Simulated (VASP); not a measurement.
Wanted: the native input for a VASP 6.6.1 run.

- Task: relaxation of cell and atoms
- Functional: r2SCAN
- Potentials or basis: VASP PAW PBE potentials, release 64 (W_sv)
- Cutoff: 600 eV
- k mesh: 18 × 18 × 18
- Occupations: gaussian, width 0.1 eV
- Spin: no spin polarisation
- Dipole correction: no
- Further INCAR settings: ALGO = Normal; EDIFF = 1e-06; IBRION = 2; EDIFFG = -0.01; NSW = 80; ISIF = 3

The system is W.

```
W
1.0
    -1.58482    1.58482    1.58482
     1.58482   -1.58482    1.58482
     1.58482    1.58482   -1.58482
W
1
Direct
  0.00000 0.00000 0.00000
```

These files were run (other wordings do the same):

POSCAR

```
W
1.0
   -1.5848221665      1.5848221665      1.5848221665
    1.5848221665     -1.5848221665      1.5848221665
    1.5848221665      1.5848221665     -1.5848221665
W
1
Direct
    0.0000000000      0.0000000000      0.0000000000
```

INCAR.step1

```
SYSTEM = W
PREC     = Accurate       ! precision mode
ENCUT    = 600            ! plane-wave cutoff, eV
ISMEAR   = 0              ! smearing method
SIGMA    = 0.1            ! smearing width, eV
LREAL    = .False.        ! projectors in reciprocal space
LASPH    = .True.         ! aspherical terms in the spheres
NELM     = 100            ! most SCF steps
GGA      = PE             ! functional
ALGO     = Normal         ! electronic algorithm
EDIFF    = 1E-4           ! SCF threshold, eV
LWAVE    = .True.         ! write WAVECAR
LCHARG   = .False.        ! write CHGCAR
```

INCAR.step2

```
SYSTEM = W
PREC     = Accurate       ! precision mode
ENCUT    = 600            ! plane-wave cutoff, eV
EDIFF    = 1E-6           ! SCF threshold, eV
ISMEAR   = 0              ! smearing method
SIGMA    = 0.1            ! smearing width, eV
LREAL    = .False.        ! projectors in reciprocal space
LASPH    = .True.         ! aspherical terms in the spheres
NELM     = 100            ! most SCF steps
ALGO     = Normal         ! electronic algorithm
ISIF     = 3              ! what is computed and relaxed
LWAVE    = .False.        ! write WAVECAR
LCHARG   = .False.        ! write CHGCAR
METAGGA  = R2SCAN         ! meta-GGA
LMIXTAU  = .True.       
IBRION   = 2              ! ionic algorithm
NSW      = 80             ! ionic steps
EDIFFG   = -0.01          ! ionic threshold
ISTART   = 1
```

KPOINTS

```
regular mesh
0
Gamma
  18 18 18
  0 0 0
```

Potentials or basis: VASP PAW PBE potentials, release 64 (W_sv).

Launch:

```sh
$ cat potpaw_PBE.64/W_sv/POTCAR > POTCAR
$ cp INCAR.step1 INCAR
$ mpirun -np 1 vasp_std > vasp.out
$ cp INCAR.step2 INCAR
$ mpirun -np 1 vasp_std > vasp.out
```

It gave:

```yaml
Relaxed_volume: 15.97 Å³/atom
Relaxed_cell: a = 2.748 Å, b = 2.748 Å, c = 2.748 Å, α = 109.47°, β = 109.47°, γ = 109.47°
Space_group_after_relaxing_to_0.1_Å: Im-3m (No. 229)
Energy_gained_by_relaxing: 0.1 meV/atom
Ionic_steps: 3
Pressure_after_relaxing: 0.0 GPa
Band_gap_on_the_k_mesh: zero (bands 7 and 8 overlap by 6.56 eV)
```

Caveat: the PAW data sets were made with another functional, which shifts forces and pressure a little; spin-orbit coupling is left out, which moves the levels of the heavy elements.

Run time: 3.5 min on 1 thread of AMD EPYC 9R45 96-Core Processor (Zen 5), with other jobs on the host, peak memory 0.15 GiB.
